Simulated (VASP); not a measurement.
Here is a VASP 6.6.1 calculation.

File INCAR:

```
SYSTEM = Mg
PREC     = Accurate       ! precision mode
ENCUT    = 600            ! plane-wave cutoff, eV
EDIFF    = 1E-7           ! SCF threshold, eV
ISMEAR   = 0              ! smearing method
SIGMA    = 0.02           ! smearing width, eV
LREAL    = .False.        ! projectors in reciprocal space
LASPH    = .True.         ! aspherical terms in the spheres
NELM     = 120            ! most SCF steps
ALGO     = Normal         ! electronic algorithm
ISIF     = 3              ! what is computed and relaxed
LWAVE    = .False.        ! write WAVECAR
LCHARG   = .False.        ! write CHGCAR
GGA      = PE             ! functional
IBRION   = 2              ! ionic algorithm
NSW      = 90             ! ionic steps
EDIFFG   = -0.025         ! ionic threshold
GGA_COMPAT= .False.      
NELMIN   = 4
```

Contents of KPOINTS:

```
Automatic mesh
0
Gamma
  6 6 6
  0 0 0
```

POSCAR

```
Mg
1.0
    5.2990472204      0.0000000000      0.0000000000
   -2.6495236102      4.5891095087      0.0000000000
    0.0000000000      0.0000000000      4.9966375793
Mg
1
Direct
    0.0000000000      0.0000000000      0.5000000000
```

Potentials or basis: VASP PAW PBE potentials, release 64 (Mg).

Command:

```sh
$ cat potpaw_PBE.64/Mg/POTCAR > POTCAR
$ mpirun -np 1 vasp_std > vasp.out
```

**Question.** Estimate the relaxed volume.

**Answer.** 25.29 Å³/atom.

**Question.** What does it give for the band gap on the k mesh?

**Answer.** Zero (bands 1 and 2 overlap by 5.23 eV).

Final structure:
```
Mg
1.0
     3.07364    0.00000    0.00000
    -1.53682    2.66185    0.00000
     0.00000    0.00000    3.09087
Mg
1
Direct
  0.00000 0.00000 0.50000
```

Caveat: the volume moved by over 15 % at a fixed basis, so the end points are rough.

Run time: the PBE cell relaxation behind this took 2.7 min on one MPI rank of Intel Xeon 8259CL. The host was shared with other jobs.
